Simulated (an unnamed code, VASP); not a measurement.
**Two plane-wave programs on SrMo2**

```
Sr Mo
1.0
     1.67174    0.96518    7.28566
    -1.67174    0.96518    7.28566
     0.00000   -1.93036    7.28566
Sr Mo
1 2
Direct
  0.00019 0.00019 0.00019
  0.79785 0.79785 0.79785
  0.53527 0.53527 0.53527
```

Alike in both runs: functional PBE; k mesh 6 × 6 × 6; occupations gaussian, width 0.1 eV; no spin polarisation.

The unnamed code relaxed the structure, and its values are those at the end. VASP's run is a single point on that final structure, the one shown.

|  | VASP | unnamed code |
| --- | --- | --- |
| version | VASP 6.6.1 | unnamed code |
| potentials or method | VASP PAW PBE potentials, release 64 (Sr_sv, Mo_sv) | scalar-relativistic, plane waves, PAW |
| plane-wave cutoff (eV) | 520 | 420 |
| valence electrons in the cell | 38 | 38 |

VASP gave:

```
gap on the k mesh at the Fermi level (eV) : none
pressure (GPa)                            : 0.4
rms of the force components (eV/Å)        : 0.033
```

**Question.** What did the unnamed code give for the same quantities?

**Answer.** gap on the k mesh at the Fermi level (eV): none; pressure (GPa): 0.0; rms of the force components (eV/Å): 0.001.

A gap of «none» marks a metal or a gap that the smearing closes. With one functional, cell and mesh, what is left measures potentials, basis and numerics.

The k mesh is coarse, so the values compare programs but aren't converged.

Cost of the runs:

|  | unnamed code | VASP |
| --- | --- | --- |
| wall time | 38 s | not given |
| run on | 1 thread | 1 core |
| processor | Intel Xeon 6975P-C (Granite Rapids) | AMD EPYC 7R13 (Zen 3) |
| launch command | `dft run input.yaml --threads 1 --pin off --max-ram 2560MiB --backend cpu --events-out ev --progress --plain --runs-dir out` | `mpirun -np 1 vasp_std > vasp.out` |

Each run was timed once on a host shared with other jobs, which can slow it. The unnamed code's time covers its whole relaxation, of 13 steps. The unnamed code was a development build.
